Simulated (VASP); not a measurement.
# Si8N (a cell with a defect) in VASP: further runs, part 3 of 3

VASP 6.6.1. The steps go on from the part before.

**6. Single point, PBE**

INCAR

```
SYSTEM = Si8N
PREC = Accurate
ENCUT = 520
EDIFF = 1E-6
ISMEAR = 0
SIGMA = 0.15
LREAL = .False.
LASPH = .True.
NELM = 120
ALGO = Normal
ISIF = 2
LWAVE = .False.
LCHARG = .True.
GGA = PE
LELF = .True.
LVHAR = .True.
NBANDS = 28
GGA_COMPAT = .False.
```

KPOINTS

```
Automatic mesh
0
Gamma
  6 6 6
  0 0 0
```

POSCAR

```
Si8N
1.0
    4.7218258405      2.7261474201      1.8874557466
   -4.7218258405      2.7261474201      1.8874557466
    0.0000000000     -5.4522948402      1.8874557466
Si N
8 1
Direct
    0.0198044603      0.7179030939      0.5216794332
    0.9801955397      0.2820969061      0.4783205668
    0.7140043589      0.7140043589      0.7140043589
    0.2820969061      0.4783205668      0.9801955397
    0.4783205668      0.9801955397      0.2820969061
    0.7179030939      0.5216794332      0.0198044603
    0.2859956411      0.2859956411      0.2859956411
    0.5216794332      0.0198044603      0.7179030939
    0.5512364272     -0.2283205668     -0.8968622063
```

Potentials or basis: VASP PAW PBE potentials, release 64 (Si, N).

Command:

```bash
cat potpaw_PBE.64/Si/POTCAR potpaw_PBE.64/N/POTCAR > POTCAR
mpirun -np 1 vasp_std > vasp.out
```

OUTCAR:

```text
SYSTEM = Si8N
   PREC = Accurate
   ENCUT = 520
   EDIFF = 1E-6
   ISMEAR = 0
   LREAL = .False.
   LASPH = .True.
   NELM = 120
   ISIF = 2
   GGA = PE

 ion  position               nearest neighbor table
   1  0.020  0.718  0.522-   2 2.36   3 2.38   8 2.39   6 2.39
   2  0.980  0.282  0.478-   1 2.36   7 2.38   5 2.39   4 2.39
   3  0.714  0.714  0.714-   8 2.38   1 2.38   6 2.38   7 2.42
   4  0.282  0.478  0.980-   9 1.56   6 2.36   7 2.38   5 2.39   2 2.39
   5  0.478  0.980  0.282-   9 1.58   8 2.36   7 2.38   4 2.39   2 2.39
   6  0.718  0.522  0.020-   9 2.01   4 2.36   3 2.38   8 2.39   1 2.39
   7  0.286  0.286  0.286-   5 2.38   2 2.38   4 2.38   3 2.42
   8  0.522  0.020  0.718-   5 2.36   3 2.38   6 2.39   1 2.39
   9  0.551  0.772  0.103-   4 1.56   5 1.58   6 2.01

  LATTYP: Found a trigonal (rhomboedric) cell.
 ALAT       =     5.7697494070
 COS(alpha) =    -0.3394793489

  Lattice vectors:

 A1 = (   4.7218258405,   2.7261474201,   1.8874557466)
 A2 = (  -4.7218258405,   2.7261474201,   1.8874557466)
 A3 = (   0.0000000000,  -5.4522948402,   1.8874557466)

[... 197 lines left out ...]
  band No.  band energies     occupation
      1     -10.8547      2.00000
      2      -4.3915      2.00000
      3      -2.8911      2.00000
      4      -1.0571      2.00000
      5      -0.4691      2.00000
      6      -0.1761      2.00000
[... 733 lines left out ...]
     27      11.9357      0.00000
     28      12.0469      0.00000

 [... further k-points ...]

------------------------ aborting loop because EDIFF is reached ----------------------------------------

  FORCE on cell =-STRESS in cart. coord.  units (eV):
  Direction    XX          YY          ZZ          XY          YZ          ZX
  --------------------------------------------------------------------------------------
  -------------------------------------------------------------------------------------
  Total        8.6030682      7.3499569     15.5619307      1.1480260      4.5514814     -4.8185419
  in kB       94.5532846     80.7807803    171.0356845     12.6175483     50.0237246    -52.9588922
  external PRESSURE =     115.4565831 kB  Pullay stress =       0.0000000 kB

 VOLUME and BASIS-vectors are now :
 -----------------------------------------------------------------------------
  energy-cutoff  :      520.00
  volume of cell :      145.78
      direct lattice vectors                 reciprocal lattice vectors
     4.721825841  2.726147420  1.887455747     0.105891241  0.061136337  0.176604582
    -4.721825841  2.726147420  1.887455747    -0.105891241  0.061136337  0.176604582
     0.000000000 -5.452294840  1.887455747     0.000000000 -0.122272673  0.176604582

 POSITION                                       TOTAL-FORCE (eV/Angst)
 -----------------------------------------------------------------------------------
     -3.29630     -0.83325      2.37704         0.113971      0.074748      0.101886
      3.29630      0.83325      3.28533        -0.177852     -0.203251      0.934386
      0.00000      0.00000      4.04295         0.324803      0.357494      0.081641
     -0.92653     -3.27130      3.28533         0.233379     -4.356620     -7.639329
     -2.36977      2.43805      3.28533        -4.778042     -1.666349      3.827594
      0.92653      3.27130      2.37704         0.303657      0.692112      1.377280
      0.00000      0.00000      1.61941        -0.076219      0.259862     -0.317292
      2.36977     -2.43805      2.37704         0.179482     -0.028244     -0.398508
     -1.04089      3.04413      2.69161         3.876821      4.870248      2.032342
 -----------------------------------------------------------------------------------
    total drift:                               -0.000091     -0.000324     -0.000327

  FREE ENERGIE OF THE ION-ELECTRON SYSTEM (eV)
  ---------------------------------------------------
  free  energy   TOTEN  =       -46.8420143590 eV

  energy  without entropy=      -46.8025899393  energy(sigma->0) =      -46.82230215
```

OSZICAR:

```text
N       E                     dE             d eps       ncg     rms          rms(c)
DAV:   1     0.103810334468E+03    0.10381E+03   -0.14963E+04  6272   0.111E+03
DAV:   2    -0.399035105046E+02   -0.14371E+03   -0.13756E+03  7652   0.182E+02
DAV:   3    -0.506718574598E+02   -0.10768E+02   -0.10618E+02  8112   0.488E+01
DAV:   4    -0.508448511394E+02   -0.17299E+00   -0.17270E+00  8012   0.737E+00
DAV:   5    -0.508470284476E+02   -0.21773E-02   -0.21770E-02  7856   0.830E-01    0.159E+01
DAV:   6    -0.465999422297E+02    0.42471E+01   -0.13502E+01  9092   0.278E+01    0.895E+00
DAV:   7    -0.469430197716E+02   -0.34308E+00   -0.54943E+00  6804   0.116E+01    0.434E+00
DAV:   8    -0.468782668953E+02    0.64753E-01   -0.90824E-01  8484   0.571E+00    0.193E+00
DAV:   9    -0.468361535890E+02    0.42113E-01   -0.29836E-01  8320   0.393E+00    0.409E-01
DAV:  10    -0.468429254860E+02   -0.67719E-02   -0.78539E-02  7112   0.129E+00    0.345E-01
DAV:  11    -0.468419821674E+02    0.94332E-03   -0.10565E-02  8176   0.645E-01    0.135E-01
DAV:  12    -0.468420009316E+02   -0.18764E-04   -0.21519E-03  7212   0.347E-01    0.633E-02
DAV:  13    -0.468420174931E+02   -0.16561E-04   -0.22631E-04  7248   0.800E-02    0.214E-02
DAV:  14    -0.468420168112E+02    0.68195E-06   -0.14183E-05  8292   0.207E-02    0.144E-02
DAV:  15    -0.468420142282E+02    0.25829E-05   -0.12747E-05  7892   0.212E-02    0.334E-03
DAV:  16    -0.468420143590E+02   -0.13080E-06   -0.20611E-06  4468   0.112E-02
   1 F= -.46842014E+02 E0= -.46822302E+02  d E =-.394244E-01
```

Wall time 16 min (1 thread of Oxide Virtual Turin-like, shared host); peak memory 0.5 GiB.

What came out:

```
Free energy            : -46.8420 eV
Pressure               : 11.5 GPa
Largest force          : 8.797 eV/Å
Band gap on the k mesh : zero (an odd number of electrons rules out a gap without spin polarisation)
```

Forces in eV/Å, atoms in the order of the input:
```
Si   0.114  0.075  0.102
Si  -0.178 -0.203  0.934
Si   0.325  0.357  0.082
Si   0.233 -4.357 -7.639
Si  -4.778 -1.666  3.828
Si   0.304  0.692  1.377
Si  -0.076  0.260 -0.317
Si   0.179 -0.028 -0.399
N    3.877  4.870  2.032
```

Stress tensor (GPa, compression positive):
```
 9.46  1.26 -5.30
 1.26  8.08  5.00
-5.30  5.00 17.10
```

Caveat: an odd number of electrons without spin polarisation forces a metal; a magnetic or distorted state may lie lower.

**7. Single point, PBE**

INCAR

```
PREC     = Accurate       # precision mode
ENCUT    = 520            # plane-wave cutoff, eV
EDIFF    = 1E-6           # SCF threshold, eV
ISMEAR   = 0              # smearing method
SIGMA    = 0.15           # smearing width, eV
LREAL    = F              # projectors in reciprocal space
LASPH    = T              # aspherical terms in the spheres
NELM     = 120            # most SCF steps
ALGO     = Normal         # electronic algorithm
ISIF     = 2              # what is computed and relaxed
LWAVE    = F              # write WAVECAR
LCHARG   = F              # write CHGCAR
GGA      = PE             # functional
NBANDS   = 28             # bands
GGA_COMPAT= F
```

KPOINTS

```
regular mesh
0
Gamma
  6 6 6
```

POSCAR

```
Si8N
1.0
    4.7218258405      2.7261474201      1.8874557466
   -4.7218258405      2.7261474201      1.8874557466
    0.0000000000     -5.4522948402      1.8874557466
Si N
8 1
Direct
    0.0662684252      0.7497826968      0.5391248719
    1.0320801186      0.3048822980      0.4762184308
    0.6544566187      0.7058900735      0.7334130182
    0.2686315255      0.5236943435      0.9986421201
    0.5419160102      1.0295311469      0.3237467661
    0.7026217309      0.5408200986      0.0584379969
    0.2374233892      0.2064581547      0.1745012044
    0.5453210094      0.0631260578      0.7396246051
    0.0025175994     -0.1025054365     -1.1905712199
```

Potentials or basis: VASP PAW PBE potentials, release 64 (Si, N).

Command:

```bash
cat potpaw_PBE.64/Si/POTCAR potpaw_PBE.64/N/POTCAR > POTCAR
mpirun -np 1 vasp_std > vasp.out
```

OUTCAR:

```text
PREC = Accurate
   ENCUT = 520
   EDIFF = 1E-6
   ISMEAR = 0
   LREAL = F
   LASPH = T
   NELM = 120
   ISIF = 2
   GGA = PE

 ion  position               nearest neighbor table
   1  0.066  0.750  0.539-   9 1.73   8 2.29   6 2.37   2 2.39   3 2.93
   2  0.032  0.305  0.476-   5 2.37   1 2.39   7 2.44   4 2.45   3 2.98
   3  0.654  0.706  0.733-   9 1.74   8 2.34   6 2.35   7 2.86   1 2.93   7 2.96   2 2.98
   4  0.269  0.524  0.999-   7 2.36   6 2.37   5 2.38   2 2.45
   5  0.542  0.030  0.324-   8 2.33   2 2.37   7 2.38   4 2.38
   6  0.703  0.541  0.058-   8 2.35   3 2.35   1 2.37   4 2.37
   7  0.237  0.206  0.175-   9 1.82   4 2.36   5 2.38   2 2.44   3 2.86   3 2.96
   8  0.545  0.063  0.740-   1 2.29   5 2.33   3 2.34   6 2.35
   9  0.003  0.897  0.809-   1 1.73   3 1.74   7 1.82

  LATTYP: Found a trigonal (rhomboedric) cell.
 ALAT       =     5.7697494070
 COS(alpha) =    -0.3394793489

  Lattice vectors:

 A1 = (   4.7218258405,   2.7261474201,   1.8874557466)
 A2 = (  -4.7218258405,   2.7261474201,   1.8874557466)
 A3 = (   0.0000000000,  -5.4522948402,   1.8874557466)

Analysis of symmetry for initial positions (statically):
=====================================================================
 Subroutine PRICEL returns:
 Original cell was already a primitive cell.

 Routine SETGRP: Setting up the symmetry group for a
 trigonal (rhombohedral) supercell.

 Subroutine GETGRP returns: Found  1 space group operations
 (whereof  1 operations were pure point group operations)
 out of a pool of 12 trial point group operations.

The static configuration has the point symmetry C_1 .

Analysis of symmetry for dynamics (positions and initial velocities):
=====================================================================
 Subroutine PRICEL returns:
 Original cell was already a primitive cell.

 Routine SETGRP: Setting up the symmetry group for a
[... 145 lines left out ...]
   GGA     = PE    functional components
   LHFCALC =     F    Hartree Fock is set to
   AEXX    =    0.0000 exact exchange contribution
   IVDW    =     0    specifies the selected vdW correction
   LEPSILON=     F    determine dielectric tensor
   LRPA    =     F    only Hartree local field effects (RPA)
 non-spin polarized calculation
 Gauss-broadening in eV      SIGMA  =   0.15
  energy-cutoff  :      520.00
  volume of cell :      145.78
 maximum number of plane-waves:      3961
 NGX is ok and might be reduce to    48

 number of electron      37.0000000 magnetization

 Free energy of the ion-electron system (eV)
  ---------------------------------------------------
  ext. energy  EPLUGINS =         0.00000000
  ---------------------------------------------------
  free energy    TOTEN  =       -49.79304165 eV

  energy without entropy =      -49.74558521  energy(sigma->0) =      -49.76931343

 E-fermi :   7.1723     XC(G=0): -10.2646

 val. band max:        7.1696169864   @ k =   0.1667   0.5000   0.5000
 cond. band min:       7.1749605664   @ k =   0.3333  -0.1667   0.5000
 fundamental gap:      0.0053435800
 Fermi energy:         7.1722633912

 k-point     1 :       0.0000    0.0000    0.0000
  band No.  band energies     occupation
      1      -9.2909      2.00000
      2      -4.4146      2.00000
      3      -1.8337      2.00000
      4      -1.2788      2.00000
      5      -0.5212      2.00000
      6      -0.3429      2.00000
[... 733 lines left out ...]
     27      11.8967      0.00000
     28      12.4938      0.00000

 [... further k-points ...]

------------------------ aborting loop because EDIFF is reached ----------------------------------------

  FORCE on cell =-STRESS in cart. coord.  units (eV):
  Direction    XX          YY          ZZ          XY          YZ          ZX
  --------------------------------------------------------------------------------------
  -------------------------------------------------------------------------------------
  Total        5.4274225      5.2711365      0.4540224      1.1490632      4.5869984      3.6822950
  in kB       59.6508839     57.9331993      4.9899997     12.6289477     50.4140796     40.4708038
  external PRESSURE =      40.8580276 kB  Pullay stress =       0.0000000 kB

 VOLUME and BASIS-vectors are now :
 -----------------------------------------------------------------------------
  energy-cutoff  :      520.00
  volume of cell :      145.78
      direct lattice vectors                 reciprocal lattice vectors
     4.721825841  2.726147420  1.887455747     0.105891241  0.061136337  0.176604582
    -4.721825841  2.726147420  1.887455747    -0.105891241  0.061136337  0.176604582
     0.000000000 -5.452294840  1.887455747     0.000000000 -0.122272673  0.176604582

 POSITION                                       TOTAL-FORCE (eV/Angst)
 -----------------------------------------------------------------------------------
     -3.22744     -0.71479      2.55783         0.002363      0.016131      0.008793
     -1.28812     -1.67787      1.53484        -0.002495      0.001278      0.001232
     -0.24286     -0.29028      3.95188        -0.010502     -0.009245      0.002797
     -1.20436     -3.28489      3.38037         0.009029      0.001116     -0.005089
      2.41939     -0.20731      1.68964        -0.000667     -0.012136      0.001480
      0.76400      3.07118      2.45724        -0.005463     -0.003290     -0.005962
      0.14621      0.25865      1.16717        -0.001407      0.006139     -0.000576
      2.27684     -2.37394      2.54443         0.002364     -0.003894     -0.008808
     -4.22593     -1.95968      3.22649         0.006778      0.003901      0.006134
 -----------------------------------------------------------------------------------
    total drift:                                0.000049      0.000055      0.000354

  FREE ENERGIE OF THE ION-ELECTRON SYSTEM (eV)
  ---------------------------------------------------
  free  energy   TOTEN  =       -49.7930416528 eV

  energy  without entropy=      -49.7455852094  energy(sigma->0) =      -49.76931343
```

stdout:

```text
POSCAR found type information on POSCAR SiN
 POSCAR found :  2 types and       9 ions
 scaLAPACK will be used
 LDA part: xc-table for (Slater+PW92), standard interpolation
 POSCAR, INCAR and KPOINTS ok, starting setup
 FFT: planning ... GRIDC
 FFT: planning ... GRID_SOFT
 FFT: planning ... GRID
 WAVECAR not read
 entering main loop
```

It took 14 min on 1 thread of Oxide Virtual Turin-like, shared host; peak memory 0.5 GiB.

What came out:

- Free energy: -49.7930 eV
- Pressure: 4.1 GPa
- Largest force: 0.019 eV/Å
- Band gap on the k mesh: zero (an odd number of electrons rules out a gap without spin polarisation)

Forces on the atoms (eV/Å):
```
Si   0.002  0.016  0.009
Si  -0.002  0.001  0.001
Si  -0.011 -0.009  0.003
Si   0.009  0.001 -0.005
Si  -0.001 -0.012  0.001
Si  -0.005 -0.003 -0.006
Si  -0.001  0.006 -0.001
Si   0.002 -0.004 -0.009
N    0.007  0.004  0.006
```

Levels at points of the mesh, in eV from the Fermi level:
```
           k point  band 16  band 17  band 18  band 19  band 20  band 21  band 22  band 23
(0.00, 0.00, 0.00)    -1.56    -1.24    -0.56     0.36     2.01     2.80     2.97     3.60
(0.50, 0.00, 0.00)    -1.70    -1.28    -0.63    -0.28     1.85     1.94     2.15     2.45
(0.00, 0.50, 0.00)    -1.40    -0.86    -0.55    -0.19     1.46     1.64     1.81     2.20
(0.00, 0.00, 0.50)    -1.61    -1.25    -0.48    -0.11     0.86     1.77     2.14     2.38
(0.50, 0.50, 0.00)    -1.05    -0.85    -0.70    -0.29     0.97     1.31     2.02     2.19
(0.50, 0.00, 0.50)    -1.50    -1.01    -0.48    -0.28     0.51     1.44     1.92     2.81
(0.00, 0.50, 0.50)    -1.73    -1.66    -0.65     0.11     0.97     1.70     1.86     2.23
(0.50, 0.50, 0.50)    -1.15    -0.69     0.41     0.50     1.38     2.39     2.62     2.80
```

Caveat: an odd number of electrons without spin polarisation forces a metal; a magnetic or distorted state may lie lower.

**8. The runs side by side**

```tsv
cell	gap on the mesh (eV)	pressure (GPa)	largest force (eV/Å)
as given, atomic positions A	none	11.6	10.69
as given, atomic positions B	none	4.8	3.59
as given, atomic positions C	none	10.7	13.27
as given, atomic positions D	none	3.5	3.04
as given, atomic positions E	none	11.5	8.80
as given, atomic positions F	none	4.1	0.02
```

Alike in all rows: task single point; level PBE; potentials or basis VASP PAW PBE potentials, release 64 (Si, N); no spin polarisation; k mesh 6 × 6 × 6; cutoff (eV) 520; smearing gaussian 0.15 eV.

Caveats: an odd number of electrons without spin polarisation forces a metal; a magnetic or distorted state may lie lower.

Absolute energies hang on the potentials; compare differences alone.
